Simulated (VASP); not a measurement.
The system is Ta.

```
CELL_PARAMETERS angstrom
10.24549 0.00000 0.00000
0.00000 10.24549 0.00000
0.00000 0.00000 5.33642
ATOMIC_POSITIONS crystal
Ta 0.50000 0.00000 0.25032
Ta 0.00000 0.50000 0.74968
Ta 0.76093 0.06722 0.25029
Ta 0.06722 0.23907 0.74971
Ta 0.23907 0.93278 0.25029
Ta 0.93278 0.76093 0.74971
Ta 0.26093 0.43278 0.74971
Ta 0.56722 0.26093 0.25029
Ta 0.73907 0.56722 0.74971
Ta 0.43278 0.73907 0.25029
Ta 0.03470 0.12866 0.24970
Ta 0.12866 0.96530 0.75030
Ta 0.96530 0.87134 0.24970
Ta 0.87134 0.03470 0.75030
Ta 0.53470 0.37134 0.75030
Ta 0.62866 0.53470 0.24970
Ta 0.46530 0.62866 0.75030
Ta 0.37134 0.46530 0.24970
Ta 0.10495 0.39505 0.24959
Ta 0.39505 0.89505 0.75041
Ta 0.89505 0.60495 0.24959
Ta 0.60495 0.10495 0.75041
Ta 0.81868 0.31868 0.00062
Ta 0.31868 0.18132 0.99938
Ta 0.18132 0.68132 0.00062
Ta 0.68132 0.81868 0.99938
Ta 0.81869 0.31869 0.49923
Ta 0.31869 0.18131 0.50077
Ta 0.18131 0.68131 0.49923
Ta 0.68131 0.81869 0.50077
```

```yaml
Program: VASP 6.6.1
Task: relaxation of cell and atoms
Functional: PBEsol
Potentials_or_basis: VASP PAW PBE potentials, release 64 (Ta_pv)
Cutoff: 600 eV
k_mesh: 4 × 4 × 8
Occupations: gaussian, width 0.1 eV
Spin: no spin polarisation
```

At the start: pressure -6.3 GPa; volume 18.67 Å³/atom.

Problem. How do energy, volume and symmetry change on relaxing?

Solution. Over 11 steps the energy falls by 12.0 meV/atom and the volume is 18.08 Å³/atom (-3.2 %); space group P4_2/mnm (No. 136, to 0.1 Å) before and after.

The path:
```csv
step,energy change (eV),largest force (eV/Å),pressure (GPa),volume (Å³)
1,0.0000,0.0316,-6.34,560.16
2,1.8271,0.1838,18.55,502.39
3,-0.3588,0.0254,-0.21,542.98
4,-0.3591,0.0266,-0.01,542.48
5,-0.3590,0.0277,0.12,542.13
6,-0.3593,0.0128,-0.25,543.07
7,-0.3595,0.0149,-0.10,542.69
8,-0.3598,0.0158,0.00,542.40
9,-0.3598,0.0141,0.00,542.42
10,-0.3599,0.0052,0.01,542.38
11,-0.3599,0.0029,0.01,542.39
```

Final structure:
```
Ta
1.0
    10.13007    0.00000    0.00000
     0.00000   10.13007    0.00000
     0.00000    0.00000    5.28549
Ta
30
Direct
  0.50000 0.00000 0.25031
  0.00000 0.50000 0.74969
  0.76095 0.06717 0.25028
  0.06717 0.23905 0.74972
  0.23905 0.93283 0.25028
  0.93283 0.76095 0.74972
  0.26095 0.43283 0.74972
  0.56717 0.26095 0.25028
  0.73905 0.56717 0.74972
  0.43283 0.73905 0.25028
  0.03480 0.12876 0.24971
  0.12876 0.96520 0.75029
  0.96520 0.87124 0.24971
  0.87124 0.03480 0.75029
  0.53480 0.37124 0.75029
  0.62876 0.53480 0.24971
  0.46520 0.62876 0.75029
  0.37124 0.46520 0.24971
  0.10507 0.39493 0.24960
  0.39493 0.89493 0.75040
  0.89493 0.60507 0.24960
  0.60507 0.10507 0.75040
  0.81863 0.31863 0.00073
  0.31863 0.18137 0.99927
  0.18137 0.68137 0.00073
  0.68137 0.81863 0.99927
  0.81864 0.31864 0.49913
  0.31864 0.18136 0.50087
  0.18136 0.68136 0.49913
  0.68136 0.81864 0.50087
```

Caveat: the PAW data sets were made with another functional, which shifts forces and pressure a little.

Cost: the PBEsol cell relaxation behind this (30 atoms in its input) took 27 min of wall time on one NVIDIA H100 GPU, with one MPI rank of Intel Xeon 8481C. The command was `mpirun -np 1 vasp_std > vasp.out`. The host was shared with other jobs.
